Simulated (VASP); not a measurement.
A run of VASP 6.6.1 is set up as follows.

File INCAR:

```
SYSTEM = Mo
PREC = Accurate
ENCUT = 520
EDIFF = 1E-6
ISMEAR = -1
SIGMA = 0.1
LREAL = .FALSE.
LASPH = .TRUE.
NELM = 60
ALGO = Normal
ISIF = 2
LWAVE = .FALSE.
LCHARG = .FALSE.
LDIPOL = .TRUE.
IDIPOL = 3
DIPOL = 0.5 0.5 0.500
GGA = PE
NBANDS = 43
```

File KPOINTS:

```
Automatic mesh
0
G
  13 13 1
  0 0 0
```

File POSCAR:

```
Mo
1.0
    2.7373676766      0.0000000000      0.0000000000
   -0.9124558922      2.5808149956      0.0000000000
    0.0000000000      0.0000000000     24.9402000000
Mo
5
Direct
    0.0000000000      0.0000000000      0.3245207406
    0.5000000000      0.5000000000      0.4098676226
    0.0000000000      0.0000000000      0.4999999999
    0.5000000000      0.5000000000      0.5901323776
    0.0000000000      0.0000000000      0.6754792593
```

Potentials or basis: VASP PAW PBE potentials, release 64 (Mo_sv).

The run is started by

```bash
$ cat potpaw_PBE.64/Mo_sv/POTCAR > POTCAR
$ mpirun -np 1 vasp_std > vasp.out
```

**Question.** Estimate the largest force.

**Answer.** 0.030 eV/Å.

**Question.** Estimate the band gap on the k mesh.

**Answer.** Zero (bands 35 and 36 overlap by 2.21 eV).

Forces on the atoms (eV/Å):
```
Mo   0.000  0.000 -0.030
Mo   0.000  0.000  0.007
Mo   0.000  0.000  0.000
Mo   0.000  0.000 -0.007
Mo   0.000  0.000  0.030
```

Cost: the PBE single point behind this (5 atoms in its input) took 8.9 min on one MPI rank of Intel Xeon Platinum 8124M (Skylake/Cascade Lake). The host was shared with other jobs, which can slow a run.
